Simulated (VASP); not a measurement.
# CaGaCo (P4/nmm) in VASP: single point with PBE+U

Aim: the single point of CaGaCo with PBE+U.

All numbers are computed with VASP 6.6.1; they aren't measurements. Logs are shortened: lines on timing, memory, paths and dates and some standing lists are left out, and cuts for length are marked.

### 1 The cell of the first run

Symmetry: P4/nmm, No. 129, tetragonal system. The conventional cell has a = 3.580 Å, b = 3.580 Å, c = 7.578 Å, α = 90.00°, β = 90.00°, γ = 90.00°. Ga (site symmetry 4mm) has 1 Co at 1.87 Å within 2.5 Å. Within 3.6 Å of Ca (site symmetry 4mm) lie 5 Co at 2.43 to 2.54 Å and 5 Ga at 3.23 to 3.29 Å and 8 Ca at 3.41 to 3.58 Å. Within 2.6 Å of Co (site symmetry 4mm) lie 1 Ga at 1.87 Å and 5 Ca at 2.43 to 2.54 Å.

### 2 Single point, PBE+U

File INCAR:

```
PREC = Accurate ; ENCUT = 520
EDIFF = 1E-6 ; ISMEAR = 0
SIGMA = 0.0976 ; LREAL = F
LASPH = T ; NELM = 150
ALGO = Normal ; ISIF = 2
LWAVE = F ; LCHARG = T
LMAXMIX = 4 ; LDAU = T
LDAUTYPE = 2 ; LDAUL = -1 -1 2
LDAUU = 0 0 1.61 ; LDAUJ = 0 0 0
LDAUPRINT = 1 ; GGA = PE
LELF = T ; LVHAR = T
NBANDS = 41
```

File KPOINTS:

```
Automatic mesh
0
Gamma
  9 9 5
```

File POSCAR:

```
CaGaCo
1.0
    3.5796600000      0.0000000000      0.0000000000
    0.0000000000      3.5796600000      0.0000000000
    0.0000000000      0.0000000000      7.5784510000
Ga Ca Co
2 2 2
Direct
    0.0000000000      0.5000000000      0.0839000000
    0.5000000000      0.0000000000      0.9161000000
    0.0000000000      0.5000000000      0.6503000000
    0.5000000000      0.0000000000      0.3497000000
    0.0000000000      0.5000000000      0.3300000000
    0.5000000000      0.0000000000      0.6700000000
```

Potentials or basis: VASP PAW PBE potentials, release 64 (Ga_d, Ca_sv, Co).

Started as:

```sh
$ cat potpaw_PBE.64/Ga_d/POTCAR potpaw_PBE.64/Ca_sv/POTCAR potpaw_PBE.64/Co/POTCAR > POTCAR
$ mpirun -np 1 vasp_std > vasp.out
```

OUTCAR:

```text
PREC = Accurate
   ENCUT = 520
   EDIFF = 1E-6
   ISMEAR = 0
   LREAL = F
   LASPH = T
   NELM = 150
   ISIF = 2
   GGA = PE

 ion  position               nearest neighbor table
   1  0.000  0.500  0.084-   5 1.87   2 2.83   2 2.83   2 2.83   2 2.83
   2  0.500  0.000  0.916-   6 1.87   1 2.83   1 2.83   1 2.83   1 2.83
   3  0.000  0.500  0.650-   5 2.43   6 2.54   6 2.54   6 2.54   6 2.54
   4  0.500  0.000  0.350-   6 2.43   5 2.54   5 2.54   5 2.54   5 2.54
   5  0.000  0.500  0.330-   1 1.87   3 2.43   4 2.54   4 2.54   4 2.54   4 2.54
   6  0.500  0.000  0.670-   2 1.87   4 2.43   3 2.54   3 2.54   3 2.54   3 2.54

  LATTYP: Found a simple tetragonal cell.
 ALAT       =     3.5796600000
 C/A-ratio  =     2.1170868183

  Lattice vectors:

 A1 = (   3.5796600000,   0.0000000000,   0.0000000000)
 A2 = (   0.0000000000,   3.5796600000,   0.0000000000)
 A3 = (   0.0000000000,   0.0000000000,   7.5784510000)

Analysis of symmetry for initial positions (statically):
=====================================================================
 Subroutine PRICEL returns:
 Original cell was already a primitive cell.

 Routine SETGRP: Setting up the symmetry group for a
 simple tetragonal supercell.

 Subroutine GETGRP returns: Found 16 space group operations
 (whereof  8 operations were pure point group operations)
 out of a pool of 16 trial point group operations.

The static configuration has the point symmetry D_2d.
 The point group associated with its full space group is D_4h.

Analysis of symmetry for dynamics (positions and initial velocities):
=====================================================================
 Subroutine PRICEL returns:
 Original cell was already a primitive cell.

 Routine SETGRP: Setting up the symmetry group for a
 simple tetragonal supercell.

 Subroutine GETGRP returns: Found 16 space group operations
 (whereof  8 operations were pure point group operations)
 out of a pool of 16 trial point group operations.

The dynamic configuration has the point symmetry D_2d.
 The point group associated with its full space group is D_4h.

[... 198 lines left out ...]
 -0.0000  0.0000  0.8776  0.0000  0.0000
 -0.0000 -0.0000  0.0000  0.7437  0.0000
  0.0000 -0.0000  0.0000  0.0000  0.7283

 occupancies and eigenvectors

  o =  0.7283  v =  0.0000  0.0000  0.0000 -0.0000 -1.0000  0.0000  0.0000  0.0000  0.0000  0.0000      0.0000  0.0000  0.0000  0.0000  0.0000  0.0000  0.0000  0.0000  0.0000  0.0000
  o =  0.7283  v =  0.0000  0.0000  0.0000  0.0000  0.0000  0.0000  0.0000  0.0000 -0.0000 -1.0000      0.0000  0.0000  0.0000  0.0000  0.0000  0.0000  0.0000  0.0000  0.0000  0.0000
  o =  0.7437  v =  0.0000  0.0431 -0.0000  0.9991  0.0000  0.0000  0.0000  0.0000  0.0000  0.0000      0.0000  0.0000  0.0000  0.0000  0.0000  0.0000  0.0000  0.0000  0.0000  0.0000
  o =  0.7437  v =  0.0000  0.0000  0.0000  0.0000  0.0000  0.0000  0.0431 -0.0000  0.9991  0.0000      0.0000  0.0000  0.0000  0.0000  0.0000  0.0000  0.0000  0.0000  0.0000  0.0000
  o =  0.7437  v =  0.0000  0.9991  0.0000 -0.0431  0.0000  0.0000  0.0000  0.0000  0.0000  0.0000      0.0000  0.0000  0.0000  0.0000  0.0000  0.0000  0.0000  0.0000  0.0000  0.0000
  o =  0.7437  v =  0.0000  0.0000  0.0000  0.0000  0.0000  0.0000  0.9991  0.0000 -0.0431  0.0000      0.0000  0.0000  0.0000  0.0000  0.0000  0.0000  0.0000  0.0000  0.0000  0.0000
  o =  0.8776  v =  0.0000  0.0000  0.0000  0.0000  0.0000  0.0000  0.0000 -1.0000 -0.0000 -0.0000      0.0000  0.0000  0.0000  0.0000  0.0000  0.0000  0.0000  0.0000  0.0000  0.0000
  o =  0.8776  v =  0.0000  0.0000 -1.0000 -0.0000 -0.0000  0.0000  0.0000  0.0000  0.0000  0.0000      0.0000  0.0000  0.0000  0.0000  0.0000  0.0000  0.0000  0.0000  0.0000  0.0000
  o =  0.8824  v =  1.0000  0.0000  0.0000  0.0000  0.0000  0.0000  0.0000  0.0000  0.0000  0.0000      0.0000  0.0000  0.0000  0.0000  0.0000  0.0000  0.0000  0.0000  0.0000  0.0000
  o =  0.8824  v =  0.0000  0.0000  0.0000  0.0000  0.0000  1.0000  0.0000  0.0000  0.0000  0.0000      0.0000  0.0000  0.0000  0.0000  0.0000  0.0000  0.0000  0.0000  0.0000  0.0000

 number of electron      64.0000011 magnetization

 Free energy of the ion-electron system (eV)
  ---------------------------------------------------
  ext. energy  EPLUGINS =         0.00000000
  ---------------------------------------------------
  free energy    TOTEN  =       -14.30333298 eV

  energy without entropy =      -14.29277763  energy(sigma->0) =      -14.29805531

 E-fermi :   6.2020     XC(G=0): -11.2899

 val. band max:        6.1893815423   @ k =   0.3333   0.3333   0.2000
 cond. band min:       6.2069263170   @ k =   0.4444   0.1111   0.4000
 fundamental gap:      0.0175447746
 Fermi energy:         6.2019998440

 k-point     1 :       0.0000    0.0000    0.0000
  band No.  band energies     occupation
      1     -33.1667      2.00000
      2     -33.1015      2.00000
      3     -14.5689      2.00000
      4     -14.2903      2.00000
      5     -14.2574      2.00000
      6     -14.2574      2.00000
[... 1045 lines left out ...]
     40      10.9411      0.00000
     41      11.8384      0.00000

 [... further k-points ...]

------------------------ aborting loop because EDIFF is reached ----------------------------------------

  FORCE on cell =-STRESS in cart. coord.  units (eV):
  Direction    XX          YY          ZZ          XY          YZ          ZX
  --------------------------------------------------------------------------------------
  -------------------------------------------------------------------------------------
  Total       10.7808122     10.7808122     40.9719719      0.0000000      0.0000000     -0.0000000
  in kB      177.8680962    177.8680962    675.9793726      0.0000000      0.0000000     -0.0000000
  external PRESSURE =     343.9051883 kB  Pullay stress =       0.0000000 kB

 VOLUME and BASIS-vectors are now :
 -----------------------------------------------------------------------------
  energy-cutoff  :      520.00
  volume of cell :       97.11
      direct lattice vectors                 reciprocal lattice vectors
     3.579660000  0.000000000  0.000000000     0.279356140  0.000000000  0.000000000
     0.000000000  3.579660000  0.000000000     0.000000000  0.279356140  0.000000000
     0.000000000  0.000000000  7.578451000     0.000000000  0.000000000  0.131953086

 POSITION                                       TOTAL-FORCE (eV/Angst)
 -----------------------------------------------------------------------------------
      0.00000      1.78983      0.63583         0.000000      0.000000     -8.038175
      1.78983      0.00000      6.94262        -0.000000      0.000000      8.038175
      0.00000      1.78983      4.92827        -0.000000      0.000000      2.167463
      1.78983      0.00000      2.65018         0.000000      0.000000     -2.167463
      0.00000      1.78983      2.50089        -0.000000      0.000000      7.577254
      1.78983      0.00000      5.07756         0.000000      0.000000     -7.577254
 -----------------------------------------------------------------------------------
    total drift:                                0.000000      0.000000      0.000000

  FREE ENERGIE OF THE ION-ELECTRON SYSTEM (eV)
  ---------------------------------------------------
  free  energy   TOTEN  =       -14.3033329843 eV

  energy  without entropy=      -14.2927776278  energy(sigma->0) =      -14.29805531
```

OSZICAR:

```text
N       E                     dE             d eps       ncg     rms          rms(c)
DAV:   1     0.657745729522E+03    0.65775E+03   -0.29535E+04  3778   0.239E+03
DAV:   2     0.664132287011E+02   -0.59133E+03   -0.56663E+03  3738   0.579E+02
DAV:   3    -0.818907047913E+01   -0.74602E+02   -0.71909E+02  4081   0.193E+02
DAV:   4    -0.160808751923E+02   -0.78918E+01   -0.77711E+01  6415   0.460E+01
DAV:   5    -0.163742090087E+02   -0.29333E+00   -0.29251E+00  5123   0.870E+00    0.843E+00
DAV:   6    -0.146339841821E+02    0.17402E+01   -0.45824E+00  5371   0.211E+01    0.772E+00
DAV:   7    -0.152140435497E+02   -0.58006E+00   -0.59132E+00  5063   0.252E+01    0.827E+00
DAV:   8    -0.143241822448E+02    0.88986E+00   -0.32455E+00  5297   0.193E+01    0.317E+00
DAV:   9    -0.143056559410E+02    0.18526E-01   -0.36985E-01  5569   0.424E+00    0.697E-01
DAV:  10    -0.143029464083E+02    0.27095E-02   -0.30204E-02  5502   0.131E+00    0.242E-01
DAV:  11    -0.143033462858E+02   -0.39988E-03   -0.41024E-03  4747   0.536E-01    0.109E-01
DAV:  12    -0.143033370075E+02    0.92783E-05   -0.57494E-04  5972   0.201E-01    0.374E-02
DAV:  13    -0.143033343983E+02    0.26092E-05   -0.48077E-05  5610   0.566E-02    0.153E-02
DAV:  14    -0.143033330696E+02    0.13287E-05   -0.10295E-05  4729   0.342E-02    0.258E-03
DAV:  15    -0.143033329843E+02    0.85309E-07   -0.93497E-07  2684   0.704E-03
   1 F= -.14303333E+02 E0= -.14298055E+02  d E =-.105554E-01
```

Wall time 3.3 min (1 thread of Intel Xeon Platinum 8259CL at 2.50GHz (Skylake/Cascade Lake), shared host); peak memory 0.31 GiB.

What came out:

* Free energy: -14.3033 eV
* Pressure: 34.4 GPa
* Largest force: 8.038 eV/Å
* Band gap on the k mesh: zero (bands 32 and 33 overlap by 1.21 eV)

Forces in eV/Å, atoms in the order of the input:
```
Ga   0.000  0.000 -8.038
Ga   0.000  0.000  8.038
Ca   0.000  0.000  2.167
Ca   0.000  0.000 -2.167
Co   0.000  0.000  7.577
Co   0.000  0.000 -7.577
```

Stress tensor (GPa, compression positive):
```
17.79  0.00  0.00
 0.00 17.79  0.00
 0.00  0.00 67.60
```

Eigenvalues of the final occupation matrices:
```
    site  spin  trace               eigenvalues
site 5 d     1   3.98  0.73 0.74 0.74 0.88 0.88
site 5 d     2   3.98  0.73 0.74 0.74 0.88 0.88
site 6 d     1   3.98  0.73 0.74 0.74 0.88 0.88
site 6 d     2   3.98  0.73 0.74 0.74 0.88 0.88
```

Caveat: the cell stands under pressure; the run has no spin polarisation; U without spin polarisation on a metal has little footing; the U is typed as a test and isn't derived for this compound; forces of over 1 eV/Å act on the atoms, so gaps and moduli don't describe the material at rest. Spin polarisation is off, so any magnetic state and its effect on volume and gap are missing.
